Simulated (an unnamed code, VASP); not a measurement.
Ru in VASP and in the unnamed code

Contents of INCAR:

```
ALGO = Normal
EDIFF = 1E-6
EDIFFG = -0.002
ENCUT = 600
IBRION = 2
ISIF = 3
ISMEAR = 0
LASPH = T
LCHARG = F
LREAL = F
LWAVE = F
NELM = 100
NSW = 100
PREC = Accurate
SIGMA = 0.1
```

The input KPOINTS:

```
k-points
0
Gamma
  15 15 8
```

Contents of POSCAR:

```
Ru
1.0
    2.6729789965      0.0000000000      0.0000000000
   -1.3364894983      2.3148677148      0.0000000000
    0.0000000000      0.0000000000      4.2281491567
Ru
2
Direct
    0.3333333333      0.6666666667      0.2500000000
    0.6666666667      0.3333333333      0.7500000000
```

Input for the unnamed code:

```yaml
crystal:
  lattice:
    - [2.672978996, 0.0, 0.0]
    - [-1.336489498, 2.3148677143, 0.0]
    - [0.0, 0.0, 4.228149157]
  atoms:
    - { symbol: Ru, position: [0.3333333333, 0.6666666667, 0.25] }
    - { symbol: Ru, position: [0.6666666667, 0.3333333333, 0.75] }
basis:
  ecutwfc: 420
kpoints:
  mp_grid: { grid: [15, 15, 8] }
hamiltonian:
  xc: lda
  pseudopotentials: { kind: paw, paw: { folder: soft_1 } }
scf:
  occupations: { method: gaussian, width: 0.1 }
output:
  forces: true
  stress: true
  eigenvalues: true
relax:
  adjacent_minimum: "off"
  f_tol: 0.002
  max_steps: 80
  cell: { stress_tol: 0.02 }
```

Alike in both runs: task relaxation of cell and atoms; functional LDA; k mesh 15 × 15 × 8; occupations gaussian, width 0.1 eV; no spin polarisation.

|  | VASP | unnamed code |
| --- | --- | --- |
| version | VASP 6.6.1 | unnamed code |
| potentials or method | VASP PAW LDA potentials, release 64 (Ru_pv), cutoff 600 eV | scalar-relativistic, plane waves, PAW |
| valence electrons in the cell | 28 | 32 |

The unnamed code gave:

* gap on the k mesh at the Fermi level, each at its own relaxed structure (eV): none
* relaxed volume (Å³/atom): 13.09
* relaxed cell length with the largest relative difference (Å): 4.226

Q: Which values does VASP return?

A: gap on the k mesh at the Fermi level, each at its own relaxed structure (eV): none; relaxed volume (Å³/atom): 13.12; relaxed cell length with the largest relative difference (Å): 4.230.

LDA's correlation is that of Perdew and Zunger in VASP and of Perdew and Wang (1992) in the unnamed code. A gap of «none» marks a metal or a gap that the smearing closes. VASP's potentials hold 28 valence electrons a cell and the unnamed code's 32, so a difference there can come from the potentials and not from the codes.

Cost of the runs:

- unnamed code: 3.9 s of wall time on 4 threads of an Arm Neoverse V2, started by `dft run input.yaml --threads 4 --pin off --max-ram 10240MiB --backend cpu --events-out ev --progress --plain --runs-dir out`.

Each time is that of a single run on a shared host, so it is rough. The unnamed code's time covers its whole relaxation, of 4 steps. The unnamed code was a development build. These times show the scale of the cost.
